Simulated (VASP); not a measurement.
Here is a VASP 6.6.1 calculation.

Contents of INCAR:

```
SYSTEM = B2C
PREC = Accurate
ENCUT = 520
EDIFF = 1E-6
ISMEAR = 0
SIGMA = 0.2
LREAL = .FALSE.
LASPH = .TRUE.
NELM = 100
ALGO = Normal
ISIF = 2
LWAVE = .FALSE.
LCHARG = .FALSE.
GGA = PE
NBANDS = 32
```

Contents of KPOINTS:

```
regular mesh
0
G
  8 4 4
  0 0 0
```

The input POSCAR:

```
B2C
1.0
   -2.7569414051      0.0018073907      0.0067970984
    0.0026764139     -5.5450902759     -0.0024092595
    1.0093148477      1.7721985667      5.9976173735
B C
8 4
Direct
    0.0843582943      0.2058278366      0.8683822061
    0.0673603670      0.7074388361      0.8582342296
    0.5452601697      0.3026332090      0.6495196907
    0.5431443778      0.9397855939      0.6171531098
    0.9326334382      0.2925568042      0.1417434493
    0.9156138243      0.7941621226      0.1316048093
    0.4568927795      0.0602320952      0.3828737901
    0.4547154380      0.6973693390      0.3504893943
    0.0938339172      0.9166318957      0.7451341711
    0.0815572772      0.4224679822      0.7436828863
    0.9062119731      0.0833613666      0.2548653834
    0.9184181438      0.5775329189      0.2563168802
```

Potentials or basis: VASP PAW PBE potentials, release 64 (B, C).

Launch:

```console
$ cat potpaw_PBE.64/B/POTCAR potpaw_PBE.64/C/POTCAR > POTCAR
$ mpirun -np 1 vasp_std > vasp.out
```

**Question.** Predict the pressure.

**Answer.** 0.2 GPa.

**Question.** Predict the largest force.

**Answer.** 0.017 eV/Å.

**Question.** What does it give for the band gap on the k mesh?

**Answer.** Zero (bands 20 and 21 overlap by 2.41 eV).

Forces on the atoms (eV/Å):
```
B    0.003 -0.009  0.014
B    0.005  0.007  0.011
B   -0.001  0.009 -0.005
B    0.005 -0.003 -0.005
B   -0.005 -0.006 -0.008
B   -0.003  0.008 -0.014
B   -0.005  0.003  0.003
B    0.000 -0.009  0.005
C   -0.006  0.006 -0.003
C   -0.005 -0.013  0.000
C    0.007 -0.006  0.003
C    0.005  0.013 -0.001
```

The PBE single point behind this (12 atoms in its input) took 5.9 min on one MPI rank of AMD EPYC 7R43 (Zen 3). The host was shared with other jobs.
